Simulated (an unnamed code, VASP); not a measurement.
WO: VASP beside the unnamed code

```xyz
2
Lattice="2.9279 0.0000 0.0000 0.0000 2.9279 0.0000 0.0000 0.0000 2.9279" Properties=species:S:1:pos:R:3 pbc="T T T"
W     0.0000    0.0000    0.0000
O     1.4639    1.4639    1.4639
```

Alike in both runs: task relaxation of cell and atoms; functional PBE; k mesh 14 × 14 × 14; occupations gaussian, width 0.1 eV; no spin polarisation; Hubbard terms W d U = 6.2 eV.

|  | VASP | unnamed code |
| --- | --- | --- |
| version | VASP 6.6.1 | unnamed code |
| potentials or method | VASP PAW PBE potentials, release 64 (W_sv, O) | scalar-relativistic, plane waves, PAW |
| plane-wave cutoff (eV) | 600 | 420 |
| valence electrons in the cell | 20 | 20 |

The unnamed code gave:

- gap on the k mesh at the Fermi level, each at its own relaxed structure (eV): none
- relaxed volume (Å³/atom): 12.55
- relaxed length of the cell vector where the two differ most in proportion (Å): 2.928

**Question.** What did VASP give for the same quantities?

**Answer.** gap on the k mesh at the Fermi level, each at its own relaxed structure (eV): none; relaxed volume (Å³/atom): 11.99; relaxed length of the cell vector where the two differ most in proportion (Å): 2.884.

The programs project onto different local orbitals, so the same U acts differently, and such runs can settle in different states. A gap of «none» marks a metal or a gap that the smearing closes. The unnamed code's warnings: filled band counts differ across k points.

Neither program's run includes spin-orbit coupling.

How long it took:

- unnamed code: 24 s of wall time on 1 thread of an Intel Xeon at 2.5 GHz (Skylake/Cascade Lake), started by `dft run input.yaml --threads 1 --pin off --max-ram 2560MiB --backend cpu --events-out ev --progress --plain --runs-dir out`.

Each run was timed once on a host shared with other jobs, which can slow it. The unnamed code's time covers its whole relaxation, of 2 steps. The unnamed code was a development build.
